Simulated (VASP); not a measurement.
# Na2GaCl3: single point with PBE

The system is Na2GaCl3.

```
CELL_PARAMETERS angstrom
-2.93802 2.93802 6.22238
2.93802 -2.93802 6.22238
2.93802 2.93802 -6.22238
ATOMIC_POSITIONS crystal
Na 0.50000 0.00000 0.50000
Na 0.00000 0.50000 0.50000
Ga 0.50000 0.50000 0.00000
Cl 0.69400 0.69400 0.00000
Cl 0.30600 0.30600 0.00000
Cl 0.00000 0.00000 0.00000
```

The cell was generated, and may not be a known phase.

```yaml
Program: VASP 6.6.1
Task: single point
Functional: PBE
Potentials_or_basis: VASP PAW PBE potentials, release 64 (Na_pv, Ga_d, Cl)
Cutoff: 500 eV
k_mesh: 3 × 3 × 3
Occupations: gaussian, width 0.15 eV
Spin: no spin polarisation
Dipole_correction: no
Further_INCAR_settings: ALGO = Normal; EDIFF = 1e-06; NBANDS = 33
```

The pressure is 0.1 GPa. The largest force is 0.003 eV/Å. The band gap on the k mesh is 1.25 eV (least direct gap 1.31 eV).

Forces on the atoms (eV/Å):
```
Na   0.000  0.000  0.000
Na   0.000  0.000  0.000
Ga   0.000  0.000  0.000
Cl   0.000  0.000 -0.003
Cl   0.000  0.000  0.003
Cl   0.000  0.000  0.000
```

Stress tensor (GPa, compression positive):
```
-0.04  0.00  0.00
 0.00 -0.04  0.00
 0.00  0.00  0.30
```

Levels at points of the mesh, in eV from the valence-band top:
```csv
k point,band 22,band 23,band 24,band 25,band 26,band 27
"(0.00, 0.00, 0.00)",-1.89,-1.76,-0.36,2.01,2.01,3.86
```

It took 61 s on 1 thread of Intel(R) Xeon(R) Processor (Emerald Rapids), with other jobs on the host, peak memory 0.42 GiB.

A k mesh can miss the band edges.
